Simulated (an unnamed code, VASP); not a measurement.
Two plane-wave programs on YbOs

```
Yb Os
1.0
     3.35451    0.00000    0.00000
     0.00000    3.35451    0.00000
     0.00000    0.00000    3.35451
Yb Os
1 1
Direct
  0.00000 0.00000 0.00000
  0.50000 0.50000 0.50000
```

Alike in both runs: task single point; functional LDA; k mesh 10 × 10 × 10; occupations gaussian, width 0.05 eV; no spin polarisation.

|  | VASP | unnamed code |
| --- | --- | --- |
| version | VASP 6.6.1 | unnamed code |
| potentials or method | VASP PAW PBE potentials, release 64 (Yb, Os) | scalar-relativistic, plane waves, PAW |
| plane-wave cutoff (eV) | 520 | 420 |
| valence electrons in the cell | 32 | 40 |

```csv
,VASP,unnamed code,unnamed code less VASP
gap on the k mesh at the Fermi level (eV),none,none,-
pressure (GPa),-9.8,-10.7,-0.90
```

VASP's potentials were made for PBE, not for LDA. LDA's correlation is that of Perdew and Zunger in VASP and of Perdew and Wang (1992) in the unnamed code. A gap of «none» marks a metal or a gap that the smearing closes. VASP's potentials hold 32 valence electrons a cell and the unnamed code's 40, so a difference there can come from the potentials and not from the codes.

Neither program's run includes spin-orbit coupling.

Cost of the runs:

|  | VASP | unnamed code |
| --- | --- | --- |
| wall time | not given | 2.1 s |
| run on | 1 core | 2 threads |
| processor | Intel Xeon Platinum 8488C (Sapphire Rapids) | Arm Neoverse V2 |
| launch command | `mpirun -np 1 vasp_std > vasp.out` | `dft run input.yaml --threads 2 --pin off --max-ram 2662MiB --backend cpu --events-out ev --progress --plain --runs-dir out` |

Each run was timed once on a shared host, so it is rough. A run may also have computed things that aren't shown. The unnamed code was a development build. These times show the scale of the cost.
